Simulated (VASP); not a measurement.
# Au (Cmcm) in VASP: a series of runs

Au is run at these levels: r2SCAN, PBE0; tasks: single point.

Program: VASP 6.6.1. These are calculated values, not measurements. Logs are shortened: lines on timing, memory, paths and dates and some standing lists are left out, and cuts for length are marked.

## 1. The cell of the first run

It takes space group Cmcm (No. 63, orthorhombic). Conventional cell: a = 2.765 Å, b = 5.008 Å, c = 4.793 Å, α = 90.00°, β = 90.00°, γ = 90.00°. Within 3.6 Å of Au (site symmetry m2m) lie 12 Au at 2.76 to 2.91 Å.

## 2. Single point, r2SCAN

Contents of POSCAR:

```
Au
1.0
    1.3824996368     -2.5037564861      0.0000000000
    1.3824996368      2.5037564861      0.0000000000
    0.0000000000      0.0000000000      4.7932809775
Au
2
Direct
    0.3346720300      0.6653279700      0.2500000000
    0.6653279700      0.3346720300      0.7500000000
```

Contents of INCAR.step1:

```
SYSTEM = Au
PREC     = Accurate       ! precision mode
ENCUT    = 590            ! plane-wave cutoff, eV
ISMEAR   = -1             ! smearing method
SIGMA    = 0.05           ! smearing width, eV
LREAL    = .FALSE.        ! projectors in reciprocal space
LASPH    = .TRUE.         ! aspherical terms in the spheres
NELM     = 120            ! most SCF steps
NBANDS   = 26             ! bands
GGA      = PE             ! functional
ALGO     = Normal         ! electronic algorithm
EDIFF    = 1E-5           ! SCF threshold, eV
LWAVE    = .TRUE.         ! write WAVECAR
LCHARG   = .FALSE.        ! write CHGCAR
GGA_COMPAT= .FALSE.
```

Contents of INCAR.step2:

```
SYSTEM = Au
PREC     = Accurate       ! precision mode
ENCUT    = 590            ! plane-wave cutoff, eV
EDIFF    = 1E-6           ! SCF threshold, eV
ISMEAR   = -1             ! smearing method
SIGMA    = 0.05           ! smearing width, eV
LREAL    = .FALSE.        ! projectors in reciprocal space
LASPH    = .TRUE.         ! aspherical terms in the spheres
NELM     = 120            ! most SCF steps
ALGO     = Normal         ! electronic algorithm
ISIF     = 2              ! what is computed and relaxed
LWAVE    = .FALSE.        ! write WAVECAR
LCHARG   = .FALSE.        ! write CHGCAR
METAGGA  = R2SCAN         ! meta-GGA
LMIXTAU  = .TRUE.       
NBANDS   = 26             ! bands
ISTART   = 1            
GGA_COMPAT= .FALSE.
```

Contents of KPOINTS:

```
Automatic mesh
0
G
  11 11 6
  0 0 0
```

Potentials or basis: VASP PAW PBE potentials, release 64 (Au_sv_GW).

Launch:

```sh
cat potpaw_PBE.64/Au_sv_GW/POTCAR > POTCAR
cp INCAR.step1 INCAR
mpirun -np 1 vasp_std > vasp.out
cp INCAR.step2 INCAR
mpirun -np 1 vasp_std > vasp.out
```

OUTCAR:

```text
SYSTEM = Au
   PREC = Accurate
   ENCUT = 590
   EDIFF = 1E-6
   ISMEAR = -1
   LREAL = .FALSE.
   LASPH = .TRUE.
   NELM = 120
   ISIF = 2
   METAGGA = R2SCAN
   ISTART = 1

 ion  position               nearest neighbor table
   1  0.335  0.665  0.250-   2 2.89   2 2.89   2 2.89   2 2.89   2 2.91   2 2.91
   2  0.665  0.335  0.750-   1 2.89   1 2.89   1 2.89   1 2.89   1 2.91   1 2.91

  LATTYP: Found a base centered orthorhombic cell.
 ALAT       =     2.7649992736
 B/A-ratio  =     1.8110359088
 C/A-ratio  =     1.7335559627

  Lattice vectors:

 A1 = (   1.3824996368,  -2.5037564861,   0.0000000000)
 A2 = (   1.3824996368,   2.5037564861,   0.0000000000)
 A3 = (   0.0000000000,   0.0000000000,   4.7932809775)

Analysis of symmetry for initial positions (statically):
=====================================================================
 Subroutine PRICEL returns:
 Original cell was already a primitive cell.

 Routine SETGRP: Setting up the symmetry group for a
 base centered orthorhombic supercell.

 Subroutine GETGRP returns: Found  8 space group operations
 (whereof  4 operations were pure point group operations)
 out of a pool of  8 trial point group operations.

The static configuration has the point symmetry C_2h.
 The point group associated with its full space group is D_2h.

Analysis of symmetry for dynamics (positions and initial velocities):
=====================================================================
 Subroutine PRICEL returns:
 Original cell was already a primitive cell.

 Routine SETGRP: Setting up the symmetry group for a
 base centered orthorhombic supercell.

 Subroutine GETGRP returns: Found  8 space group operations
 (whereof  4 operations were pure point group operations)
 out of a pool of  8 trial point group operations.

The dynamic configuration has the point symmetry C_2h.
 The point group associated with its full space group is D_2h.

 Subroutine INISYM returns: Found  8 space group operations
 (whereof  4 operations are pure point group operations),
 and found     1 'primitive' translations

----------------------------------------------------------------------------------------

                                     Primitive cell

  volume of cell :      33.1833
[... 81 lines left out ...]
   ISTART =      1    job   : 0-new  1-cont  2-samecut
   ICHARG =      0    charge: 1-file 2-atom 10-const
   ISPIN  =      1    spin polarized calculation?
   LNONCOLLINEAR =      F non collinear calculations
   LSORBIT =      F    spin-orbit coupling
   LASPH  =      T    aspherical Exc in radial PAW
   ENCUT  =  590.0 eV  43.36 Ry    6.59 a.u.   5.66  5.66  9.49*2*pi/ulx,y,z
   NELM   =    120;   NELMIN=  2; NELMDL=  0     # of ELM steps
   EDIFF  = 0.1E-05   stopping-criterion for ELM
   LREAL  =      F    real-space projection
   EDIFFG = 0.1E-04   stopping-criterion for IOM
   NSW    =      0    number of steps for IOM
   IBRION =     -1    ionic relax: 0-MD 1-quasi-New 2-CG
   NFREE  =      0    steps in history (QN), initial steepest desc. (CG)
   ISIF   =      2    stress and relaxation
   ISYM   =      2    0-nonsym 1-usesym 2-fastsym
   POTIM  = 0.5000    time-step for ionic-motion
   TEBEG  =    0.0;   TEEND  =   0.0 temperature during run
   PSTRESS=    0.0 pullay stress
   NELECT =      38.0000    total number of electrons
   NUPDOWN=      -1.0000    fix difference up-down
   EMIN   =  10.00;   EMAX   =-10.00  energy-range for DOS
   EFERMI =   0.00;   METHOD = LEGACY
   ISMEAR =    -1;   SIGMA  =   0.05  broadening in eV -4-tet -1-fermi 0-gaus
   EFERMI_NEDOS =   21; number of points for ismear=-14 and -15
   IALGO  =     38    algorithm
   IMIX   =      4    mixing-type and parameters
     AMIX     =   0.40;   BMIX     =  1.00
     AMIX_MAG =   1.60;   BMIX_MAG =  1.00
  volume/ion in A,a.u.               =      16.59       111.97
  Fermi-wavevector in a.u.,A,eV,Ry     =   1.712758  3.236644 39.913239  2.933540
  Thomas-Fermi vector in A             =   2.790628
   LORBIT       =      0    0 simple, 1 ext, 2 COOP (PROOUT), +10 PAW based schemes
   METAGGA = R2SCAN    functional components
   LHFCALC =     F    Hartree Fock is set to
   AEXX    =    0.0000 exact exchange contribution
   IVDW    =     0    specifies the selected vdW correction
   LEPSILON=     F    determine dielectric tensor
   LRPA    =     F    only Hartree local field effects (RPA)
 non-spin polarized calculation
  energy-cutoff  :      590.00
  volume of cell :       33.18
 maximum number of plane-waves:      1097
   NGX = 11   NGY = 11   NGZ = 19

 number of electron      37.9999992 magnetization

 Free energy of the ion-electron system (eV)
  ---------------------------------------------------
  ext. energy  EPLUGINS =         0.00000000
  ---------------------------------------------------
  free energy    TOTEN  =       -99.70543051 eV

  energy without entropy =      -99.69845036  energy(sigma->0) =      -99.70194044

 E-fermi :   9.0477     XC(G=0): -14.4653

 val. band max:        9.0374073852   @ k =  -0.4545   0.1818   0.5000
 cond. band min:       9.0571995958   @ k =   0.1818   0.1818   0.3333
 fundamental gap:      0.0197922106
 Fermi energy:         9.0476952792

 k-point     1 :       0.0000    0.0000    0.0000
  band No.  band energies     occupation
      1     -98.9826      2.00000
      2     -98.9701      2.00000
      3     -49.8240      2.00000
      4     -49.6241      2.00000
      5     -49.6129      2.00000
      6     -49.5967      2.00000
[... 685 lines left out ...]
     25      26.6470      0.00000
     26      26.9016      0.00000

 [... further k-points ...]

------------------------ aborting loop because EDIFF is reached ----------------------------------------

  FORCE on cell =-STRESS in cart. coord.  units (eV):
  Direction    XX          YY          ZZ          XY          YZ          ZX
  --------------------------------------------------------------------------------------
  -------------------------------------------------------------------------------------
  Total        3.0119833      1.8206335      1.7812635      0.0000000     -0.0000000      0.0000000
  in kB      145.4263617     87.9049058     86.0040204      0.0000000     -0.0000000      0.0000000
  external PRESSURE =     106.4450960 kB  Pullay stress =       0.0000000 kB

 VOLUME and BASIS-vectors are now :
 -----------------------------------------------------------------------------
  energy-cutoff  :      590.00
  volume of cell :       33.18
      direct lattice vectors                 reciprocal lattice vectors
     1.382499637 -2.503756486  0.000000000     0.361663748 -0.199699932  0.000000000
     1.382499637  2.503756486  0.000000000     0.361663748  0.199699932  0.000000000
     0.000000000  0.000000000  4.793280978     0.000000000  0.000000000  0.208625366

 POSITION                                       TOTAL-FORCE (eV/Angst)
 -----------------------------------------------------------------------------------
      1.38250      0.82788      1.19832         0.000000     -0.038782     -0.000000
      1.38250     -0.82788      3.59496         0.000000      0.038782      0.000000
 -----------------------------------------------------------------------------------
    total drift:                               -0.000000     -0.000000     -0.000000

  FREE ENERGIE OF THE ION-ELECTRON SYSTEM (eV)
  ---------------------------------------------------
  free  energy   TOTEN  =       -99.7054305140 eV

  energy  without entropy=      -99.6984503613  energy(sigma->0) =      -99.70194044
```

Run time: 15 min. Hardware: 1 thread of AMD EPYC 7R43 (Zen 3), shared host; peak memory 0.23 GiB.

What came out:

```
Free energy            : -99.7054 eV
Pressure               : 10.6 GPa
Largest force          : 0.039 eV/Å
Band gap on the k mesh : zero (bands 19 and 20 overlap by 7.00 eV)
```

Forces in eV/Å, atoms in the order of the input:
```
Au   0.000 -0.039  0.000
Au   0.000  0.039  0.000
```

Caveat: the stress differs along the axes, from 9 to 15 GPa; the PAW data sets were made with another functional, which shifts forces and pressure a little; spin-orbit coupling is left out, which moves the levels of the heavy elements.

(Continued in part 2 of 2.)

The gap in the log of VASP goes by the Fermi energy; the results here count the filled bands.